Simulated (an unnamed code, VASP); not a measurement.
One calculation of SiO2, two programs

Contents of INCAR:

```
SYSTEM = SiO2
PREC     = Accurate       ! precision mode
ENCUT    = 600            ! plane-wave cutoff, eV
EDIFF    = 1E-6           ! SCF threshold, eV
ISMEAR   = 0              ! smearing method
SIGMA    = 0.1            ! smearing width, eV
LREAL    = .FALSE.        ! projectors in reciprocal space
LASPH    = .TRUE.         ! aspherical terms in the spheres
NELM     = 80             ! most SCF steps
ALGO     = Normal         ! electronic algorithm
ISIF     = 3              ! what is computed and relaxed
LWAVE    = .FALSE.        ! write WAVECAR
LCHARG   = .FALSE.        ! write CHGCAR
GGA      = CA             ! functional
IBRION   = 2              ! ionic algorithm
NSW      = 80             ! ionic steps
EDIFFG   = -0.05          ! ionic threshold
```

Contents of KPOINTS:

```
Automatic mesh
0
G
  4 4 6
  0 0 0
```

POSCAR

```
SiO2
1.0
    4.4130595769      0.0000000000      0.0000000000
    0.0000000000      4.4158403681      0.0000000000
    0.0000000000      0.0000000000      2.9817700059
Si O
2 4
Direct
    0.5000000000      0.5000000000      0.5000000000
    0.0000000000      0.0000000000      0.0000000000
    0.3055669690      0.3065721193      0.0000000000
    0.8055669690      0.1934278807      0.5000000000
    0.1944330310      0.8065721193      0.5000000000
    0.6944330310      0.6934278807      0.0000000000
```

Input for the unnamed code:

```yaml
crystal:
  lattice:
    - [4.4130595769, 0.0, 0.0]
    - [0.0, 4.4158403681, 0.0]
    - [0.0, 0.0, 2.9817700059]
  atoms:
    - { symbol: Si, position: [0.5, 0.5, 0.5] }
    - { symbol: Si, position: [0.0, 0.0, 0.0] }
    - { symbol: O, position: [0.305566969, 0.3065721193, 0.0] }
    - { symbol: O, position: [0.805566969, 0.1934278807, 0.5] }
    - { symbol: O, position: [0.194433031, 0.8065721193, 0.5] }
    - { symbol: O, position: [0.694433031, 0.6934278807, 0.0] }
basis:
  ecutwfc: 420
kpoints:
  mp_grid: { grid: [4, 4, 6] }
hamiltonian:
  xc: lda
scf:
  occupations: { method: gaussian, width: 0.1 }
output:
  forces: true
  stress: true
  eigenvalues: true
relax:
  adjacent_minimum: "off"
  f_tol: 0.05
  max_steps: 60
  cell: { stress_tol: 0.5 }
```

Alike in both runs: task relaxation of cell and atoms; functional LDA; k mesh 4 × 4 × 6; occupations gaussian, width 0.1 eV; no spin polarisation.

```csv
,VASP,unnamed code
version,VASP 6.6.1,unnamed code
potentials or method,"VASP PAW LDA potentials, release 64 (Si, O), cutoff 600 eV","scalar-relativistic, plane waves, PAW"
valence electrons in the cell,32,32
```

|  | VASP | unnamed code | unnamed code less VASP |
| --- | --- | --- | --- |
| gap on the k mesh at the Fermi level, each at its own relaxed structure (eV) | 5.80 | 5.81 | +0.010 |
| relaxed volume (Å³/atom) | 7.66 | 7.66 | +0.001 |
| relaxed cell length with the largest relative difference (Å) | 2.668 | 2.662 | -0.0063 |

LDA's correlation is that of Perdew and Zunger in VASP and of Perdew and Wang (1992) in the unnamed code.

Noted on VASP's run: the volume moved by over 15 %.

Cost of the runs:

|  | unnamed code | VASP |
| --- | --- | --- |
| wall time | 11 s | not given |
| run on | 1 thread | 1 core |
| processor | Intel Xeon 6975P-C (Granite Rapids) | AMD EPYC 9R45 (Zen 5) |
| launch command | `dft run input.yaml --threads 1 --pin off --max-ram 2560MiB --backend cpu --events-out ev --progress --plain --runs-dir out` | `mpirun -np 1 vasp_std > vasp.out` |

Each time is that of a single run on a shared host, so it is rough. The unnamed code's time covers its whole relaxation, of 8 steps. The unnamed code was a development build. These times show the scale of the cost.
